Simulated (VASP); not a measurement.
Runs of VASP 6.6.1 on Sc3As. The structure is that of space group Im-3m (No. 229), or close to it. The cells are those of the table. The cell was generated, and may not be a known phase.

```tsv
task	cell	k mesh	cutoff (eV)	gap on the mesh (eV)	pressure (GPa)	relaxed volume (Å³/atom)
single point	a = 4.966 Å, angles 109.5°, 4 atoms	4 × 4 × 4	520	none	0.3	-
single point	a = 4.714 Å, angles 109.5°, 4 atoms	4 × 4 × 4	520	none	10.3	-
relaxation of cell and atoms	relaxed from a = 4.714 Å, angles 109.5°, 4 atoms	4 × 4 × 4	600	none	0.0	23.69
relaxation of cell and atoms	relaxed from a = 4.966 Å, angles 109.5°, 4 atoms	12 × 12 × 12	600	none	0.0	(a)
single point	a = 4.966 Å, angles 109.5°, 4 atoms	12 × 12 × 12	520	none	(b)	-
```

Alike in all rows: level PBE; potentials or basis VASP PAW PBE potentials, release 64 (Sc_sv, As); no spin polarisation; smearing gaussian 0.1 eV.

Problem. Estimate the missing entries.

Solution. (a) 23.66; (b) 0.1.

Caveats: some runs use coarse meshes; the volume moved by over 15 % at a fixed basis, so the end points are rough (at least some runs).

A k mesh can miss the band edges, and the runs leave out spin-orbit coupling on As.

A gap of «none» marks levels without a gap at the run's occupations.

Wall times with 4 atoms in the input: PBE single point (3 runs), 18 s to 3.1 min each; PBE cell relaxation (2 runs), 46 s to 7.8 min each. They ran on one MPI rank of Intel Xeon Platinum 8488C (Sapphire Rapids). Launch command: `mpirun -np 1 vasp_std > vasp.out`. The times give a sense of scale, and aren't a controlled comparison. The hosts were shared with other jobs.
